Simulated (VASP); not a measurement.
Wanted: the native input for a VASP 6.6.1 run.

| Property | Result |
| --- | --- |
| Task | relaxation of cell and atoms |
| Functional | LDA |
| Potentials or basis | VASP PAW LDA potentials, release 64 (V_sv, Si) |
| Cutoff | 600 eV |
| k mesh | 14 × 14 × 14 |
| Occupations | fermi-dirac, width 0.1 eV |
| Spin | no spin polarisation |
| Target pressure | 39 GPa |
| Dipole correction | no |
| Further INCAR settings | ALGO = Normal; EDIFF = 1e-07; IBRION = 2; EDIFFG = -0.005; NSW = 60; ISIF = 3 |

The structure of VSi (CsCl type) lies in POSCAR:

```
VSi
1.0
    2.7979329536      0.0000000000      0.0000000000
    0.0000000000      2.7979329536      0.0000000000
    0.0000000000      0.0000000000      2.7979329536
V Si
1 1
Direct
    0.0000000000      0.0000000000      0.0000000000
    0.5000000000      0.5000000000      0.5000000000
```

One way to write it, as run:

INCAR

```
PREC = Accurate ; ENCUT = 600
EDIFF = 1E-7 ; ISMEAR = -1
SIGMA = 0.1 ; LREAL = F
LASPH = T ; NELM = 60
ALGO = Normal ; ISIF = 3
LWAVE = F ; LCHARG = F
IBRION = 2 ; NSW = 60
EDIFFG = -0.005 ; PSTRESS = 390.0
```

KPOINTS

```
regular mesh
0
Gamma
  14 14 14
```

Potentials or basis: VASP PAW LDA potentials, release 64 (V_sv, Si).

The run is started by

```console
$ cat potpaw_LDA.64/V_sv/POTCAR potpaw_LDA.64/Si/POTCAR > POTCAR
$ mpirun -np 1 vasp_std > vasp.out
```

It gave:

- Relaxed volume: 10.67 Å³/atom
- Relaxed cell: a = 2.774 Å, b = 2.774 Å, c = 2.774 Å, α = 90.00°, β = 90.00°, γ = 90.00°
- Space group after relaxing (to 0.1 Å): Pm-3m (No. 221)
- Energy change on relaxing (the run minimises the enthalpy): +60.4 meV/atom
- Ionic steps: 4
- Pressure after relaxing: 39.0 GPa
- Band gap on the k mesh: zero (an odd number of electrons rules out a gap without spin polarisation)

Caveat: the cell is relaxed towards a set pressure, so the run minimises the enthalpy, not the energy; an odd number of electrons without spin polarisation forces a metal; a magnetic or distorted state may lie lower.

Wall time 48 s on 1 thread of Intel Xeon 8481C, on a shared host, peak memory 0.17 GiB.
